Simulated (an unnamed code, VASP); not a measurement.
**YI: VASP beside the unnamed code**

INCAR

```
SYSTEM = YI
ALGO = Normal
EDIFF = 1E-7
ENCUT = 520
GGA = CA
ISIF = 2
ISMEAR = -1
ISPIN = 2
LASPH = .TRUE.
LCHARG = .FALSE.
LMAXMIX = 4
LORBIT = 11
LREAL = .FALSE.
LWAVE = .FALSE.
MAGMOM = 0.6 0.6 0 0
NBANDS = 30
NELM = 150
PREC = Accurate
SIGMA = 0.05
```

The input KPOINTS:

```
k-points
0
G
  7 7 3
  0 0 0
```

File POSCAR:

```
YI
1.0
    3.8752167608      0.0000000000      0.0000000000
   -1.9376083804      3.3560361600      0.0000000000
    0.0000000000      0.0000000000     10.8533007814
Y I
2 2
Direct
    0.6666666667      0.3333333333      0.6267270000
    0.3333333333      0.6666666667      0.3732730000
    0.3333333333      0.6666666667      0.8199750000
    0.6666666667      0.3333333333      0.1800250000
```

Input for the unnamed code:

```yaml
crystal:
  lattice:
    - [3.8752167608, 0.0, 0.0]
    - [-1.9376083804, 3.35603616, 0.0]
    - [0.0, 0.0, 10.8533007814]
  atoms:
    - { symbol: "Y", position: [0.6666666667, 0.3333333333, 0.626727], spin: 0.6 }
    - { symbol: "Y", position: [0.3333333333, 0.6666666667, 0.373273], spin: 0.6 }
    - { symbol: I, position: [0.3333333333, 0.6666666667, 0.819975] }
    - { symbol: I, position: [0.6666666667, 0.3333333333, 0.180025] }
magnetization:
  spin_polarized: true
kpoints:
  mp_grid: { grid: [7, 7, 3] }
scf:
  occupations: { method: fermi_dirac, width: 0.05 }
hamiltonian:
  xc: lda
  pseudopotentials: { kind: paw }
output:
  forces: true
  stress: true
  eigenvalues: true
  populations: true
  write_density: true
  write_potential: true
  elf: true
  volumetric_format: npy
```

Change from the starting cell: volume scaled by 0.94, PAW files.

Alike in both runs: task single point; functional LDA; k mesh 7 × 7 × 3; occupations fermi-dirac, width 0.05 eV; collinear spin.

```csv
,VASP,unnamed code
version,VASP 6.6.1,unnamed code
potentials or method,"VASP PAW LDA potentials, release 64 (Y_sv, I)","PAW with the unnamed code's default frozen-core files, scalar-relativistic"
plane-wave cutoff (eV),520,420
valence electrons in the cell,36,56
```

VASP gave:

```
pressure (GPa)                                                : -1.1
traceless stress, the component that is largest in VASP (GPa) : 0.43
rms of the force components (eV/Å)                            : 0.060
net moment per atom (μB)                                      : 0.18
size of the moment on the site where the two differ most (μB) : 0.21
```

Task: Estimate the unnamed code's values.

Result: Pressure (GPa): -1.1; traceless stress, the component that is largest in VASP (GPa): 0.35; rms of the force components (eV/Å): 0.051; net moment per atom (μB): 0.23; size of the moment on the site where the two differ most (μB): 0.20.

LDA's correlation is that of Perdew and Zunger in VASP and of Perdew and Wang (1992) in the unnamed code. Site moments also hang on the region over which each program counts them. Atom by atom the forces differ by 0.009 eV/Å (rms over components). VASP's potentials hold 36 valence electrons a cell and the unnamed code's 56, so a difference there can come from the potentials and not from the codes.

Neither program's run includes spin-orbit coupling.

Cost of the runs:

- unnamed code: 11 s of wall time on 2 threads of an Arm Neoverse V1, started by `dft run input.yaml --threads 2 --pin off --max-ram 6144MiB --backend cpu --events-out ev --progress --plain --runs-dir out`.

Each run was timed once on a host shared with other jobs, which can slow it. A run may also have computed things that aren't shown. The unnamed code was a development build. These times show the scale of the cost.
